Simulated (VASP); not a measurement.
Here is a VASP 6.6.1 calculation.

The input INCAR:

```
PREC = Accurate ; ENCUT = 500
EDIFF = 1E-7 ; ISMEAR = 0
SIGMA = 0.02 ; LREAL = F
LASPH = T ; NELM = 120
ALGO = Normal ; ISIF = 4
LWAVE = F ; LCHARG = F
GGA = PE ; IVDW = 12
IBRION = 2 ; NSW = 50
EDIFFG = -0.01 ; GGA_COMPAT = F
NELMIN = 4
```

File KPOINTS:

```
regular mesh
0
Gamma
  12 12 2
```

POSCAR

```
MoSe2
1.0
    3.3225605517      0.0000000000      0.0000000000
   -1.6612802759      2.8774218434      0.0000000000
    0.0000000000      0.0000000000     13.1216684635
Mo Se
2 4
Direct
    0.3333333333      0.6666666667      0.2500000000
    0.6666666667      0.3333333333      0.7500000000
    0.3333333333      0.6666666667      0.6212945653
    0.6666666667      0.3333333333      0.1212945653
    0.3333333333      0.6666666667      0.8787054347
    0.6666666667      0.3333333333      0.3787054347
```

Potentials or basis: VASP PAW PBE potentials, release 64 (Mo_sv, Se).

The run is started by

```bash
$ cat potpaw_PBE.64/Mo_sv/POTCAR potpaw_PBE.64/Se/POTCAR > POTCAR
$ mpirun -np 1 vasp_std > vasp.out
```

(1) Predict the dispersion energy per atom.

(2) Predict the band gap on the k mesh.

## Answers

(1) -0.452 eV.

(2) 0.97 eV (least direct gap 1.42 eV).

Run time: the PBE+D3(BJ) cell relaxation behind this (6 atoms in its input) took 9.5 min (wall time) on one MPI rank of virtual AMD Turin. The host was shared with other jobs, which can slow a run.
